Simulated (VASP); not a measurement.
Crystal: Tl.

```
Tl
1.0
     3.53901    0.00000    0.00000
    -1.76951    3.06487    0.00000
     0.00000    0.00000    5.56249
Tl
2
Direct
  0.33333 0.66667 0.25000
  0.66667 0.33333 0.75000
```

Base run:

```yaml
Program: VASP 6.6.1
Functional: r2SCAN
Potentials_or_basis: VASP PAW PBE potentials, release 64 (Tl_d)
Cutoff: 520 eV
k_mesh: 10 × 10 × 6
Occupations: fermi-dirac, width 0.3 eV
Spin: no spin polarisation
```

Its results: band gap on the k mesh zero (bands 13 and 14 overlap by 5.74 eV); pressure 0.3 GPa.

Q: The run is repeated on the same cell with these changes: occupations from fermi-dirac, width 0.3 eV to fermi-dirac, width 0.03 eV. What comes out?

A: Band gap on the k mesh zero (bands 13 and 14 overlap by 5.74 eV); pressure -0.1 GPa.

Caveats: the PAW data sets were made with another functional, which shifts forces and pressure a little; spin-orbit coupling is left out, which moves the levels of the heavy elements; so wide a smearing shifts energies and pressures (at least some runs).

Cost: of two timed runs behind this (r2SCAN single point; inputs of 2 atoms), the shorter took 2.4 min of wall time and the longer 3.5 min, on one MPI rank of Intel Xeon 8481C. Launch command: `mpirun -np 1 vasp_std > vasp.out`. The hosts were shared with other jobs.
